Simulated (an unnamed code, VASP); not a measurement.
# BeCdO2: VASP beside the unnamed code

Contents of POSCAR:

```
BeCdO2
1.0
    1.5846962108      0.8800738590      5.4453619610
   -1.5846962108      0.8800738590      5.4453619610
    0.0000000000     -1.7601477181      5.4453619610
Be Cd O
1 1 2
Direct
    1.0099923442      0.0099923442     -0.0365082590
    0.4862261706      0.4862261706      0.5084986339
    0.3539615570      0.3539615570      0.3780514906
    0.8998199284      0.8998199284      0.8999581346
```

File INCAR.step1:

```
SYSTEM = BeCdO2
  PREC = Accurate
  ENCUT = 520
  ISMEAR = 0
  SIGMA = 0.01
  LREAL = .FALSE.
  LASPH = .TRUE.
  NELM = 100
  NBANDS = 21
  GGA = PE
  ALGO = Normal
  EDIFF = 1E-4
  LWAVE = .TRUE.
  LCHARG = .FALSE.
```

Contents of INCAR.step2:

```
SYSTEM = BeCdO2
  PREC = Accurate
  ENCUT = 520
  EDIFF = 1E-6
  ISMEAR = 0
  SIGMA = 0.01
  LREAL = .FALSE.
  LASPH = .TRUE.
  NELM = 100
  ALGO = Normal
  ISIF = 2
  LWAVE = .FALSE.
  LCHARG = .FALSE.
  METAGGA = R2SCAN
  LMIXTAU = .TRUE.
  NBANDS = 21
  ISTART = 1
```

KPOINTS

```
regular mesh
0
G
  10 10 10
  0 0 0
```

Input for the unnamed code:

```yaml
crystal:
  lattice:
    - [1.5846962108, 0.880073859, 5.445361961]
    - [-1.5846962108, 0.880073859, 5.445361961]
    - [0.0, -1.7601477181, 5.445361961]
  atoms:
    - { symbol: Be, position: [1.0099923442, 0.0099923442, -0.036508259] }
    - { symbol: Cd, position: [0.4862261706, 0.4862261706, 0.5084986339] }
    - { symbol: O, position: [0.353961557, 0.353961557, 0.3780514906] }
    - { symbol: O, position: [0.8998199284, 0.8998199284, 0.8999581346] }
kpoints:
  mp_grid: { grid: [10, 10, 10] }
  band_path:
    path:
      - [0.0, 0.0, 0.0]
      - [-0.5, -0.5, -0.5]
      - [-0.5, -0.1840804637, -0.8159195363]
      - [-0.1840804637, 0.1840804637, -0.5]
      - [0.0, 0.0, -0.5]
      - [0.0, 0.3420402318, -0.3420402318]
      - [-0.3420402318, 0.0, -0.6579597682]
      - [-0.5, 0.0, -0.5]
    npoints: 1
hamiltonian:
  xc: r2scan
scf:
  occupations: { method: fixed }
  n_extra_bands: 5
output:
  forces: true
  stress: true
  eigenvalues: true
```

Change from the starting cell: uniaxial_x strain +4.0%.

Alike in both runs: task single point; functional r2SCAN; k mesh 10 × 10 × 10; no spin polarisation.

```csv
,VASP,unnamed code
version,VASP 6.6.1,unnamed code
potentials or method,"VASP PAW PBE potentials, release 64 (Be, Cd, O)","plane waves, PAW"
plane-wave cutoff (eV),520,500
occupations,"gaussian, width 0.01 eV",fixed
valence electrons in the cell,26,34
```

The unnamed code gave:

```
gap on the k mesh at the Fermi level (eV)                     : 1.31
pressure (GPa)                                                : -3.3
traceless stress, the component that is largest in VASP (GPa) : 0.18
rms of the force components (eV/Å)                            : 0.001
```

Estimate VASP's values.

gap on the k mesh at the Fermi level (eV): 1.30; pressure (GPa): -1.8; traceless stress, the component that is largest in VASP (GPa): 0.27; rms of the force components (eV/Å): 0.080.

VASP's potentials were made for PBE, not for r2SCAN. Atom by atom the forces differ by 0.079 eV/Å (rms over components). VASP's potentials hold 26 valence electrons a cell and the unnamed code's 34, so a difference there can come from the potentials and not from the codes.

How long it took:

|  | VASP | unnamed code |
| --- | --- | --- |
| wall time | not given | 19 s |
| run on | 1 core | 4 threads |
| processor | Intel Xeon Platinum 8259CL (Skylake/Cascade Lake) | Arm Neoverse V1 |
| launch command | `mpirun -np 1 vasp_std > vasp.out` | `dft run input.yaml --threads 4 --pin off --max-ram 3686MiB --backend cpu --events-out ev --progress --plain --runs-dir out` |

Each run was timed once on a host shared with other jobs, which can slow it. A run may also have computed things that aren't shown. The unnamed code was a development build. These times show the scale of the cost.
